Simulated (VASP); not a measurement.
# In (I4/mmm) in VASP: further runs, part 2 of 2

VASP 6.6.1. The steps go on from the part before.

## 4. Elastic constants, LDA

INCAR

```
SYSTEM = In
PREC = Accurate ; ENCUT = 500
EDIFF = 1E-8 ; ISMEAR = -1
SIGMA = 0.05 ; LREAL = .False.
LASPH = .True. ; NELM = 120
ALGO = Normal ; ISIF = 3
LWAVE = .False. ; LCHARG = .True.
IBRION = 6 ; NFREE = 2
POTIM = 0.015 ; NSW = 1
GGA_COMPAT = .False.
```

KPOINTS

```
regular mesh
0
Gamma
  8 8 8
  0 0 0
```

POSCAR

```
In
1.0
   -1.6254700000      1.6254700000      2.4737000000
    1.6254700000     -1.6254700000      2.4737000000
    1.6254700000      1.6254700000     -2.4737000000
In
1
Direct
    0.0000000000      0.0000000000      0.0000000000
```

Potentials or basis: VASP PAW LDA potentials, release 64 (In_d).

Launch:

```sh
$ cat potpaw_LDA.64/In_d/POTCAR > POTCAR
$ mpirun -np 1 vasp_std > vasp.out
```

OUTCAR:

```text
SYSTEM = In
   PREC = Accurate
   ENCUT = 500
   EDIFF = 1E-8
   ISMEAR = -1
   LREAL = .False.
   LASPH = .True.
   NELM = 120
   ISIF = 3
   IBRION = 6
   NFREE = 2
   POTIM = 0.015
   NSW = 1

 ion  position               nearest neighbor table
   1  0.000  0.000  0.000-

  LATTYP: Found a body centered tetragonal cell.
 ALAT       =     3.2509400000
 C/A-ratio  =     1.5218367611

  Lattice vectors:

 A1 = (  -1.6254700000,   1.6254700000,   2.4737000000)
 A2 = (   1.6254700000,  -1.6254700000,   2.4737000000)
 A3 = (   1.6254700000,   1.6254700000,  -2.4737000000)

Analysis of symmetry for initial positions (statically):
=====================================================================
 Subroutine PRICEL returns:
[... 718 lines left out ...]

 INTERNAL STRAIN TENSORS FROM DISPLACED ATOMS
 ============================================

 INTERNAL STRAIN TENSOR FOR ION    1 for displacements in x,y,z  (eV/Angst):
          X           Y           Z          XY          YZ          ZX
  --------------------------------------------------------------------------------
  x     0.00000     0.00000     0.00000     0.00000     0.00000     0.00000
  y     0.00000     0.00000     0.00000     0.00000     0.00000     0.00000
  z     0.00000     0.00000     0.00000     0.00000     0.00000     0.00000

 Eigenvectors and eigenvalues of the dynamical matrix
 ----------------------------------------------------

   1 f/i=    0.000000 THz     0.000000 2PiTHz    0.000000 cm-1     0.000000 meV
             X         Y         Z           dx          dy          dz
      0.000000  0.000000  0.000000     0.000000    0.000000    1.000000

   2 f/i=    0.000000 THz     0.000000 2PiTHz    0.000000 cm-1     0.000000 meV
             X         Y         Z           dx          dy          dz
      0.000000  0.000000  0.000000     0.000000    1.000000    0.000000

   3 f/i=    0.000000 THz     0.000000 2PiTHz    0.000000 cm-1     0.000000 meV
             X         Y         Z           dx          dy          dz
      0.000000  0.000000  0.000000     1.000000    0.000000    0.000000

--------------------------------------------------------------------------------------------------------

 ELASTIC MODULI CONTR FROM IONIC RELAXATION (kBar)
 Direction    XX          YY          ZZ          XY          YZ          ZX
 --------------------------------------------------------------------------------
 XX           0.0000      0.0000      0.0000      0.0000      0.0000      0.0000
 YY           0.0000      0.0000      0.0000      0.0000      0.0000      0.0000
 ZZ           0.0000      0.0000      0.0000      0.0000      0.0000      0.0000
 XY           0.0000      0.0000      0.0000      0.0000      0.0000      0.0000
 YZ           0.0000      0.0000      0.0000      0.0000      0.0000      0.0000
 ZX           0.0000      0.0000      0.0000      0.0000      0.0000      0.0000
 --------------------------------------------------------------------------------

 TOTAL ELASTIC MODULI (kBar)
 Direction    XX          YY          ZZ          XY          YZ          ZX
 --------------------------------------------------------------------------------
 XX         543.5625    -25.7920    403.4977      0.0000      0.0000     -0.0000
 YY         -25.7920    543.5625    403.4977      0.0000      0.0000      0.0000
 ZZ         403.4977    403.4977    570.0765      0.0000      0.0000     -0.0000
 XY           0.0000      0.0000      0.0000   -127.1817      0.0000      0.0000
 YZ           0.0000      0.0000      0.0000      0.0000    214.0658      0.0000
 ZX          -0.0000      0.0000     -0.0000      0.0000      0.0000    214.0659
 --------------------------------------------------------------------------------
```

OSZICAR:

```text
N       E                     dE             d eps       ncg     rms          rms(c)
DAV:   1     0.710545934668E+02    0.71055E+02   -0.64242E+03  1196   0.162E+03
[... 182 lines left out ...]
DAV:   2    -0.320009594343E+01   -0.10119E-01   -0.10311E-01  1630   0.398E+00    0.651E-02
DAV:   3    -0.320010952319E+01   -0.13580E-04   -0.80691E-04  1412   0.347E-01    0.391E-02
DAV:   4    -0.320008116762E+01    0.28356E-04   -0.25983E-04  1342   0.334E-01    0.172E-02
DAV:   5    -0.320007762882E+01    0.35388E-05   -0.36126E-05  1316   0.130E-01    0.354E-03
DAV:   6    -0.320007715167E+01    0.47714E-06   -0.31682E-06  1280   0.373E-02    0.182E-03
DAV:   7    -0.320007715581E+01   -0.41348E-08   -0.14195E-07  1750   0.530E-03    0.262E-04
DAV:   8    -0.320007715607E+01   -0.25852E-09   -0.21484E-09   706   0.973E-04
  17 F= -.32000772E+01 E0= -.31980465E+01  d E =-.406128E-02
```

stdout:

```text
POSCAR found type information on POSCAR In
 POSCAR found :  1 types and       1 ions
 scaLAPACK will be used
 LDA part: xc-table for (Slater(with rela. corr.)+CA(PZ))
 , standard interpolation
 POSCAR, INCAR and KPOINTS ok, starting setup
 FFT: planning ... GRIDC
 FFT: planning ... GRID_SOFT
 FFT: planning ... GRID
 WAVECAR not read
 entering main loop
 Found     2 degrees of freedom:
 Adding 6 more for cell shape distortion
 Finite differences POTIM= 0.01500 DOF=   8
 bond charge predicted
 Finite differences progress:
 bond charge predicted
 Finite differences progress:
 bond charge predicted
 Finite differences progress:
 bond charge predicted
 Finite differences progress:
 bond charge predicted
 Finite differences progress:
 bond charge predicted
 Finite differences progress:
 bond charge predicted
 Finite differences progress:
 bond charge predicted
 Finite differences progress:
 bond charge predicted
 Finite differences progress:
 bond charge predicted
 Finite differences progress:
 bond charge predicted
 Finite differences progress:
 bond charge predicted
 Finite differences progress:
 bond charge predicted
 Finite differences progress:
 bond charge predicted
 Finite differences progress:
 bond charge predicted
 Finite differences progress:
 bond charge predicted
 Finite differences progress:
```

Wall time 2.5 min (1 thread of Intel Xeon 6975P-C (Granite Rapids), shared host); peak memory 0.21 GiB.

Results:

```
Voigt bulk modulus : 33 GPa
```

Elastic tensor in Voigt notation (GPa, in the Cartesian axes of the cell as first typed):
```
 50  -7  38   0   0   0
 -7  50  38   0   0   0
 38  38  57   0   0   0
  0   0   0  21   0   0
  0   0   0   0  21   0
  0   0   0   0   0 -13
```

Clamped-ion elastic tensor (GPa):
```
 50  -7  38   0   0   0
 -7  50  38   0   0   0
 38  38  57   0   0   0
  0   0   0  21   0   0
  0   0   0   0  21   0
  0   0   0   0   0 -13
```

On the elastic constants: the pressures along x, y and z are −3.9, −3.9 and −0.07 GPa, from the first "in kB" line of OUTCAR. VASP's IBRION = 6 tables leave the pressure out of the nine constants of the upper-left block (C11, C12, …, C33). This is a convention, and it matters only for a stressed cell: the moduli and the test of stability need the slopes of stress against strain, which include it. So each of those nine had the mean of the pressures along its two axes added, and the others, such as C44, are unchanged. For a stress that isn't hydrostatic this is approximate, and the constants may still be off by about 3.9 GPa. That makes C11 50 GPa in place of 54, and the Voigt bulk modulus 33 GPa in place of 36. The table in the OUTCAR excerpt is as VASP printed it.

Caveat: the cell is under stress, which shifts elastic constants; the elastic tensor has a negative eigenvalue, so either the cell is unstable as it stands or the mesh is too thin; spin-orbit coupling is left out, which moves the levels of the heavy elements.

## 5. Elastic constants, PBE

INCAR

```
PREC = Accurate
ENCUT = 500
EDIFF = 1E-8
ISMEAR = -1
SIGMA = 0.05
LREAL = F
LASPH = T
NELM = 120
ALGO = Normal
ISIF = 3
LWAVE = F
LCHARG = F
GGA = PE
NBANDS = 12
IBRION = 6
NFREE = 2
POTIM = 0.015
NSW = 1
GGA_COMPAT = F
```

KPOINTS

```
regular mesh
0
Gamma
  8 8 8
```

POSCAR is that of step 4.

Potentials or basis: VASP PAW PBE potentials, release 64 (In_d).

Launch:

```sh
$ cat potpaw_PBE.64/In_d/POTCAR > POTCAR
$ mpirun -np 1 vasp_std > vasp.out
```

Wall time 3.3 min (1 thread of Intel Xeon 6975P-C (Granite Rapids), shared host); peak memory 0.23 GiB.

The run converged. Its results:

```
Voigt bulk modulus : 43 GPa
```

Elastic tensor in Voigt notation (GPa, in the Cartesian axes of the cell as first typed):
```
76 -3 44  0  0  0
-3 76 44  0  0  0
44 44 69  0  0  0
 0  0  0 29  0  0
 0  0  0  0 29  0
 0  0  0  0  0  2
```

Clamped-ion elastic tensor (GPa):
```
76 -3 44  0  0  0
-3 76 44  0  0  0
44 44 69  0  0  0
 0  0  0 29  0  0
 0  0  0  0 29  0
 0  0  0  0  0  2
```

On the elastic constants: here the pressures along x, y and z are 0.54, 0.54 and 4.4 GPa, so each of the nine constants of the upper-left block (C11, C12, …, C33) had the mean of the pressures along its two axes added. For a stress that isn't hydrostatic this is approximate, and the constants may still be off by about 3.9 GPa.

Caveat: the cell is under stress, which shifts elastic constants; spin-orbit coupling is left out, which moves the levels of the heavy elements.

## 6. Elastic constants, PBEsol

INCAR

```
  PREC = Accurate
  ENCUT = 500
  EDIFF = 1E-8
  ISMEAR = -1
  SIGMA = 0.05
  LREAL = F
  LASPH = T
  NELM = 120
  ALGO = Normal
  ISIF = 3
  LWAVE = F
  LCHARG = F
  GGA = PS
  IBRION = 6
  NFREE = 2
  POTIM = 0.015
  NSW = 1
  GGA_COMPAT = F
```

KPOINTS is that of step 5.

POSCAR is that of step 5.

Potentials or basis: VASP PAW PBE potentials, release 64 (In_d).

Launch:

```sh
$ cat potpaw_PBE.64/In_d/POTCAR > POTCAR
$ mpirun -np 1 vasp_std > vasp.out
```

Run time: 2.7 min. Hardware: 1 thread of Intel Xeon 6975P-C (Granite Rapids), shared host; peak memory 0.21 GiB.

It converged, with:

- Voigt bulk modulus: 38 GPa

Elastic tensor in Voigt notation (GPa, in the Cartesian axes of the cell as first typed):
```
67 -6 39  0  0  0
-6 67 39  0  0  0
39 39 62  0  0  0
 0  0  0 27  0  0
 0  0  0  0 27  0
 0  0  0  0  0  0
```

Clamped-ion elastic tensor (GPa):
```
67 -6 39  0  0  0
-6 67 39  0  0  0
39 39 62  0  0  0
 0  0  0 27  0  0
 0  0  0  0 27  0
 0  0  0  0  0  0
```

On the elastic constants: here the pressures along x, y and z are −2.4, −2.4 and 1.5 GPa, so each of the nine constants of the upper-left block (C11, C12, …, C33) had the mean of the pressures along its two axes added. For a stress that isn't hydrostatic this is approximate, and the constants may still be off by about 4 GPa. That makes C11 67 GPa in place of 69, and the Voigt bulk modulus 38 GPa in place of 39.

Caveat: the cell is under stress, which shifts elastic constants; the elastic tensor has a negative eigenvalue, so either the cell is unstable as it stands or the mesh is too thin; the PAW data sets were made with another functional, which shifts forces and pressure a little; spin-orbit coupling is left out, which moves the levels of the heavy elements.
